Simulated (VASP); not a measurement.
# MoSeS in VASP: a series of runs

The runs below take MoSeS through single point, with PBE+D3(BJ), PBEsol, PBE.

Everything below comes from runs of VASP 6.6.1. Logs are shortened: lines on timing, memory, paths and dates and some standing lists are left out, and cuts for length are marked.

## 1. The cell of the first run

The cell holds a slab with vacuum, 3 atoms: a = 3.251 Å, b = 3.251 Å, c = 26.464 Å, α = 90.00°, β = 90.00°, γ = 120.00°.

## 2. Single point, PBE+D3(BJ)

INCAR

```
PREC = Accurate ; ENCUT = 400
EDIFF = 1E-6 ; ISMEAR = 0
SIGMA = 0.02 ; LREAL = False
LASPH = True ; NELM = 120
ALGO = Normal ; ISIF = 2
LWAVE = False ; LCHARG = False
LDIPOL = True ; IDIPOL = 3
DIPOL = 0.5 0.5 0.501 ; GGA = PE
IVDW = 12 ; NBANDS = 20
GGA_COMPAT = False ; NELMDL = -8
```

KPOINTS

```
Automatic mesh
0
Gamma
  12 12 1
```

POSCAR

```
MoSeS
1.0
    3.2512252150      0.0000000000      0.0000000000
   -1.6256126070      2.8156436300      0.0000000000
    0.0000000000      0.0000000000     26.4637467560
Mo Se S
1 1 1
Direct
    0.0000000000      0.0000000000      0.5033200088
    0.3333333333      0.6666666667      0.4389377210
    0.3333333333      0.6666666667      0.5610622790
```

Potentials or basis: VASP PAW PBE potentials, release 64 (Mo_sv, Se, S).

Started as:

```sh
$ cat potpaw_PBE.64/Mo_sv/POTCAR potpaw_PBE.64/Se/POTCAR potpaw_PBE.64/S/POTCAR > POTCAR
$ mpirun -np 1 vasp_std > vasp.out
```

OUTCAR:

```text
PREC = Accurate
   ENCUT = 400
   EDIFF = 1E-6
   ISMEAR = 0
   LREAL = False
   LASPH = True
   NELM = 120
   ISIF = 2
   GGA = PE
   IVDW = 12
   NELMDL = -8
 IVDW          = 12

 ion  position               nearest neighbor table
   1  0.000  0.000  0.503-   3 2.42   3 2.42   3 2.42   2 2.54   2 2.54   2 2.54
   2  0.333  0.667  0.439-   1 2.54   1 2.54   1 2.54
   3  0.333  0.667  0.561-   1 2.42   1 2.42   1 2.42

  LATTYP: Found a hexagonal cell.
 ALAT       =     3.2512252150
 C/A-ratio  =     8.1396227594

  Lattice vectors:

 A1 = (   3.2512252150,   0.0000000000,   0.0000000000)
 A2 = (  -1.6256126070,   2.8156436300,   0.0000000000)
 A3 = (   0.0000000000,   0.0000000000,  26.4637467560)

Analysis of symmetry for initial positions (statically):
=====================================================================
 Subroutine PRICEL returns:
 Original cell was already a primitive cell.

 Routine SETGRP: Setting up the symmetry group for a
 hexagonal supercell.

 Subroutine GETGRP returns: Found  6 space group operations
 (whereof  6 operations were pure point group operations)
 out of a pool of 24 trial point group operations.

The static configuration has the point symmetry C_3v.

Analysis of symmetry for dynamics (positions and initial velocities):
=====================================================================
 Subroutine PRICEL returns:
 Original cell was already a primitive cell.

 Routine SETGRP: Setting up the symmetry group for a
 hexagonal supercell.

 Subroutine GETGRP returns: Found  6 space group operations
 (whereof  6 operations were pure point group operations)
 out of a pool of 24 trial point group operations.

The dynamic configuration has the point symmetry C_3v.

 Subroutine INISYM returns: Found  6 space group operations
 (whereof  6 operations are pure point group operations),
 and found     1 'primitive' translations

----------------------------------------------------------------------------------------

                                     Primitive cell

  volume of cell :     242.2569

  direct lattice vectors                    reciprocal lattice vectors
     3.251225215  0.000000000  0.000000000     0.307576355  0.177579291  0.000000000
    -1.625612607  2.815643630  0.000000000     0.000000000  0.355158582  0.000000000
     0.000000000  0.000000000 26.463746756     0.000000000  0.000000000  0.037787544

  length of vectors
     3.251225215  3.251225215 26.463746756     0.355158582  0.355158582  0.037787544

  position of ions in fractional coordinates (direct lattice)
     0.000000000  0.000000000  0.503320009
     0.333333333  0.666666667  0.438937721
     0.333333333  0.666666667  0.561062279

  ion indices of the primitive-cell ions
   primitive index   ion index
                 1           1
                 2           2
                 3           3

----------------------------------------------------------------------------------------

 KPOINTS: Automatic mesh

Automatic generation of k-mesh.
 Grid dimensions read from file:
 generate k-points for:   12   12    1

 Generating k-lattice:

  Cartesian coordinates                     Fractional coordinates (reciprocal lattice)
     0.025631363  0.014798274  0.000000000     0.083333333  0.000000000  0.000000000
     0.000000000  0.029596549  0.000000000     0.000000000  0.083333333  0.000000000
     0.000000000  0.000000000  0.037787544     0.000000000  0.000000000  1.000000000

  Length of vectors
     0.029596549  0.029596549  0.037787544

  Shift w.r.t. Gamma in fractional coordinates (k-lattice)
     0.000000000  0.000000000  0.000000000

 Subroutine IBZKPT returns following result:
 ===========================================

 Found     19 irreducible k-points:

 Following reciprocal coordinates:
            Coordinates               Weight
  0.000000  0.000000  0.000000      1.000000
  0.083333 -0.000000  0.000000      6.000000
  0.166667 -0.000000  0.000000      6.000000
  0.250000 -0.000000  0.000000      6.000000
  0.333333 -0.000000  0.000000      6.000000
  0.416667  0.000000  0.000000      6.000000
[... 11 lines left out ...]
  0.333333  0.250000  0.000000     12.000000
  0.333333  0.333333  0.000000      2.000000
   k-points           NKPTS =     19   k-points in BZ     NKDIM =     19   number of bands    NBANDS=     20
   number of dos      NEDOS =    301   number of ions     NIONS =      3
   total plane-waves  NPLWV = 103680
   dimension x,y,z NGX =    24 NGY =   24 NGZ =  180
   dimension x,y,z NGXF=    48 NGYF=   48 NGZF=  360
   ions per type =               1   1   1
   NGX,Y,Z   is equivalent  to a cutoff of  12.27, 12.27, 11.31 a.u.
   NGXF,Y,Z  is equivalent  to a cutoff of  24.54, 24.54, 22.62 a.u.
 SYSTEM =  unknown system
   PREC   = accura    normal or accurate (medium, high low for compatibility)
   ISTART =      0    job   : 0-new  1-cont  2-samecut
   ICHARG =      2    charge: 1-file 2-atom 10-const
   ISPIN  =      1    spin polarized calculation?
   LNONCOLLINEAR =      F non collinear calculations
   LSORBIT =      F    spin-orbit coupling
   LASPH  =      T    aspherical Exc in radial PAW
   ENCUT  =  400.0 eV  29.40 Ry    5.42 a.u.   5.30  5.30 43.16*2*pi/ulx,y,z
   NELM   =    120;   NELMIN=  2; NELMDL= -8     # of ELM steps
   EDIFF  = 0.1E-05   stopping-criterion for ELM
   LREAL  =      F    real-space projection
   EDIFFG = 0.1E-04   stopping-criterion for IOM
   NSW    =      0    number of steps for IOM
   IBRION =     -1    ionic relax: 0-MD 1-quasi-New 2-CG
   NFREE  =      0    steps in history (QN), initial steepest desc. (CG)
   ISIF   =      2    stress and relaxation
   ISYM   =      2    0-nonsym 1-usesym 2-fastsym
   POTIM  = 0.5000    time-step for ionic-motion
   TEBEG  =    0.0;   TEEND  =   0.0 temperature during run
   PSTRESS=    0.0 pullay stress
   NELECT =      26.0000    total number of electrons
   NUPDOWN=      -1.0000    fix difference up-down
   EMIN   =  10.00;   EMAX   =-10.00  energy-range for DOS
   EFERMI =   0.00;   METHOD = LEGACY
   ISMEAR =     0;   SIGMA  =   0.02  broadening in eV -4-tet -1-fermi 0-gaus
   EFERMI_NEDOS =   21; number of points for ismear=-14 and -15
   IALGO  =     38    algorithm
   IMIX   =      4    mixing-type and parameters
     AMIX     =   0.40;   BMIX     =  1.00
     AMIX_MAG =   1.60;   BMIX_MAG =  1.00
  volume/ion in A,a.u.               =      80.75       544.94
  Fermi-wavevector in a.u.,A,eV,Ry     =   0.777990  1.470188  8.235174  0.605268
  Thomas-Fermi vector in A             =   1.880792
   LORBIT       =      0    0 simple, 1 ext, 2 COOP (PROOUT), +10 PAW based schemes
   GGA     = PE    functional components
   LHFCALC =     F    Hartree Fock is set to
   AEXX    =    0.0000 exact exchange contribution
   IVDW    =    12    specifies the selected vdW correction
   LEPSILON=     F    determine dielectric tensor
   LRPA    =     F    only Hartree local field effects (RPA)
 non-spin polarized calculation
 Gauss-broadening in eV      SIGMA  =   0.02
  energy-cutoff  :      400.00
  volume of cell :      242.26
 maximum number of plane-waves:      4435
 NGX is ok and might be reduce to    24
   NGX = 11   NGY = 11   NGZ = 87

 dipolmoment           0.000000      0.000000     -0.000019 electrons x Angstroem

 number of electron      25.9999999 magnetization

 dipolmoment           0.000000      0.000000      0.036897 electrons x Angstroem

 Free energy of the ion-electron system (eV)
  ---------------------------------------------------
  ext. energy  EPLUGINS =         0.00000000
  ---------------------------------------------------
  free energy    TOTEN  =       -20.89050230 eV

  energy without entropy =      -20.89050230  energy(sigma->0) =      -20.89050230

 E-fermi :  -2.7206     XC(G=0):  -2.9617

 val. band max:       -2.8037282688   @ k =   0.0000   0.0000   0.0000
 cond. band min:      -1.2415058402   @ k =   0.3333   0.3333   0.0000
 fundamental gap:      1.5622224285
 Fermi energy:        -2.7206324523

 k-point     1 :       0.0000    0.0000    0.0000
  band No.  band energies     occupation
      1     -63.6283      2.00000
      2     -37.7743      2.00000
      3     -37.5913      2.00000
      4     -37.5913      2.00000
      5     -16.9805      2.00000
      6     -15.6870      2.00000
[... 12 lines left out ...]
     19       2.7138      0.00000
     20       2.7953      0.00000

 k-point     2 :       0.0833   -0.0000    0.0000
  band No.  band energies     occupation
      1     -63.6264      2.00000
      2     -37.7703      2.00000
      3     -37.6119      2.00000
      4     -37.5961      2.00000
      5     -16.8835      2.00000
      6     -15.6394      2.00000
[... 12 lines left out ...]
     19       2.8917      0.00000
     20       2.9324      0.00000

 k-point     3 :       0.1667   -0.0000    0.0000
  band No.  band energies     occupation
      1     -63.6213      2.00000
      2     -37.7592      2.00000
      3     -37.6673      2.00000
      4     -37.6090      2.00000
      5     -16.6065      2.00000
      6     -15.5043      2.00000
[... 12 lines left out ...]
     19       3.3006      0.00000
     20       3.3212      0.00000

 k-point     4 :       0.2500   -0.0000    0.0000
  band No.  band energies     occupation
      1     -63.6142      2.00000
      2     -37.7443      2.00000
      3     -37.7417      2.00000
      4     -37.6263      2.00000
      5     -16.1929      2.00000
      6     -15.3059      2.00000
[... 314 lines left out ...]
 k-point    18 :       0.3333    0.2500    0.0000
  band No.  band energies     occupation
      1     -63.5975      2.00000
      2     -37.8380      2.00000
      3     -37.7465      2.00000
      4     -37.7079      2.00000
      5     -14.9909      2.00000
      6     -14.7204      2.00000
[... 12 lines left out ...]
     19       5.0539      0.00000
     20       6.1568      0.00000

 k-point    19 :       0.3333    0.3333    0.0000
  band No.  band energies     occupation
      1     -63.5965      2.00000
      2     -37.8160      2.00000
      3     -37.7811      2.00000
      4     -37.7059      2.00000
      5     -14.9153      2.00000
      6     -14.6771      2.00000
[... 12 lines left out ...]
     19       4.3570      0.00000
     20       6.5755      0.00000

------------------------ aborting loop because EDIFF is reached ----------------------------------------

 vacuum level on the upper side and lower side of the slab       (xc-potential included)         0.349        -0.364

 Edisp (eV)   -0.98026

 E8    (eV) :    -0.4380

  FORCE on cell =-STRESS in cart. coord.  units (eV):
  Direction    XX          YY          ZZ          XY          YZ          ZX
  --------------------------------------------------------------------------------------
  -------------------------------------------------------------------------------------
  Total      -1.08733    -1.08733    -0.41514    -0.00000    -0.00000     0.00000
  in kB      -7.19114    -7.19114    -2.74556    -0.00000    -0.00000     0.00000
  external pressure =       -5.71 kB  Pullay stress =        0.00 kB

 VOLUME and BASIS-vectors are now :
 -----------------------------------------------------------------------------
  energy-cutoff  :      400.00
  volume of cell :      242.26
      direct lattice vectors                 reciprocal lattice vectors
     3.251225215  0.000000000  0.000000000     0.307576355  0.177579291  0.000000000
    -1.625612607  2.815643630  0.000000000     0.000000000  0.355158582  0.000000000
     0.000000000  0.000000000 26.463746756     0.000000000  0.000000000  0.037787544

 POSITION                                       TOTAL-FORCE (eV/Angst)
 -----------------------------------------------------------------------------------
      0.00000      0.00000     13.31973        -0.000000     -0.000000      0.036601
      0.00000      1.87710     11.61594         0.000000     -0.000000      0.072852
      0.00000      1.87710     14.84781         0.000000      0.000000     -0.109452
 -----------------------------------------------------------------------------------
    total drift:                                0.000000     -0.000000      0.000581

  FREE ENERGIE OF THE ION-ELECTRON SYSTEM (eV)
  ---------------------------------------------------
  free  energy   TOTEN  =       -21.8707600827 eV

  energy  without entropy=      -21.8707600827  energy(sigma->0) =      -21.87076008

 vacuum level on the upper side and lower side of the slab         3.191         2.461
```

Run time: 75 s. Hardware: 1 thread of Intel Xeon Platinum 8488C (Sapphire Rapids), shared host; peak memory 0.33 GiB.

Results:

```
Free energy                : -21.8708 eV
Largest force              : 0.109 eV/Å
Band gap on the k mesh     : 1.56 eV (least direct gap 1.57 eV)
Dispersion energy per atom : -0.327 eV
```

Forces in eV/Å, atoms in the order of the input:
```
Mo   0.000  0.000  0.037
Se   0.000  0.000  0.073
S    0.000  0.000 -0.109
```

## 3. Single point, PBEsol

INCAR

```
PREC = Accurate
ENCUT = 400
EDIFF = 1E-6
ISMEAR = 0
SIGMA = 0.02
LREAL = F
LASPH = T
NELM = 120
ALGO = Normal
ISIF = 2
LWAVE = F
LCHARG = T
LDIPOL = T
IDIPOL = 3
DIPOL = 0.5 0.5 0.501
GGA = PS
LELF = T
LVHAR = T
LVACPOTAV = T
NBANDS = 20
GGA_COMPAT = F
NELMDL = -8
```

KPOINTS is that of step 2.

POSCAR is that of step 2.

Potentials or basis: VASP PAW PBE potentials, release 64 (Mo_sv, Se, S).

Started as:

```sh
$ cat potpaw_PBE.64/Mo_sv/POTCAR potpaw_PBE.64/Se/POTCAR potpaw_PBE.64/S/POTCAR > POTCAR
$ mpirun -np 1 vasp_std > vasp.out
```

Run time: 86 s. Hardware: 1 thread of Intel Xeon Platinum 8488C (Sapphire Rapids), shared host; peak memory 0.31 GiB.

Results (log left out):

* Free energy: -22.4552 eV
* Largest force: 0.355 eV/Å
* Band gap on the k mesh: 1.56 eV (least direct gap 1.57 eV)

Forces on the atoms (eV/Å):
```
Mo   0.000  0.000  0.005
Se   0.000  0.000  0.350
S    0.000  0.000 -0.355
```

Levels at points of the mesh, in eV from the valence-band top:
| k point | band 10 | band 11 | band 12 | band 13 | band 14 | band 15 | band 16 | band 17 |
| --- | --- | --- | --- | --- | --- | --- | --- | --- |
| (0.00, 0.00, 0.00) | -1.88 | -1.20 | -1.20 | 0.00 | 2.81 | 2.81 | 3.15 | 3.15 |
| (0.50, 0.00, 0.00) | -2.96 | -1.86 | -0.75 | -0.63 | 2.08 | 2.50 | 3.67 | 4.18 |

Caveat: the PAW data sets were made with another functional, which shifts forces and pressure a little.

## 4. Single point, PBE

INCAR

```
SYSTEM = MoSeS
  ALGO = Normal
  DIPOL = 0.5 0.5 0.501
  EDIFF = 1E-6
  ENCUT = 400
  GGA = PE
  GGA_COMPAT = .False.
  IDIPOL = 3
  ISIF = 2
  ISMEAR = 0
  LASPH = .True.
  LCHARG = .False.
  LDIPOL = .True.
  LREAL = .False.
  LWAVE = .False.
  NBANDS = 20
  NELM = 120
  NELMDL = -8
  PREC = Accurate
  SIGMA = 0.02
```

KPOINTS

```
k-points
0
Gamma
  12 12 1
  0 0 0
```

POSCAR

```
MoSeS
1.0
    3.2525112030      0.0000000000      0.0000000000
   -1.6262556010      2.8167573280      0.0000000000
    0.0000000000      0.0000000000     26.4619376370
Mo Se S
1 1 1
Direct
    0.0000000000      0.0000000000      0.5033212153
    0.3333333333      0.6666666667      0.4389506380
    0.3333333333      0.6666666667      0.5610493620
```

Started as:

```sh
$ cat potpaw_PBE.64/Mo_sv/POTCAR potpaw_PBE.64/Se/POTCAR potpaw_PBE.64/S/POTCAR > POTCAR
$ mpirun -np 1 vasp_std > vasp.out
```

Run time: 90 s. Hardware: 1 thread of Intel Xeon Platinum 8488C (Sapphire Rapids), shared host; peak memory 0.31 GiB.

The run converged. Its results:

```yaml
Free_energy: -20.8905 eV
Largest_force: 0.042 eV/Å
Band_gap_on_the_k_mesh: 1.55 eV (least direct gap 1.56 eV)
```

Forces in eV/Å, atoms in the order of the input:
```
Mo   0.000  0.000  0.042
Se   0.000  0.000 -0.038
S    0.000  0.000 -0.004
```

Levels at points of the mesh, in eV from the valence-band top:
```csv
k point,band 10,band 11,band 12,band 13,band 14,band 15,band 16,band 17
"(0.00, 0.00, 0.00)",-1.88,-1.20,-1.20,0.00,2.80,2.80,3.13,3.13
"(0.50, 0.00, 0.00)",-2.96,-1.86,-0.76,-0.61,2.07,2.49,3.68,4.17
```

## 5. The runs side by side

| level | cell | gap on the mesh (eV) | largest force (eV/Å) |
| --- | --- | --- | --- |
| PBE+D3(BJ) | a = 3.251, b = 3.251, c = 26.464 Å, angles 90.0, 90.0, 120.0°, 3 atoms | 1.56 | 0.11 |
| PBEsol | a = 3.251, b = 3.251, c = 26.464 Å, angles 90.0, 90.0, 120.0°, 3 atoms | 1.56 | 0.35 |
| PBE | a = 3.253, b = 3.253, c = 26.462 Å, angles 90.0, 90.0, 120.0°, 3 atoms | 1.55 | 0.04 |

Alike in all rows: task single point; potentials or basis VASP PAW PBE potentials, release 64 (Mo_sv, Se, S); no spin polarisation; k mesh 12 × 12 × 1; cutoff (eV) 400; smearing gaussian 0.02 eV.

On the cell as given the gap runs from 1.55 eV (PBE) to 1.56 eV (PBE+D3(BJ)).

Caveats: the PAW data sets were made with another functional, which shifts forces and pressure a little (at least some runs).

Absolute energies hang on the potentials; compare differences alone.
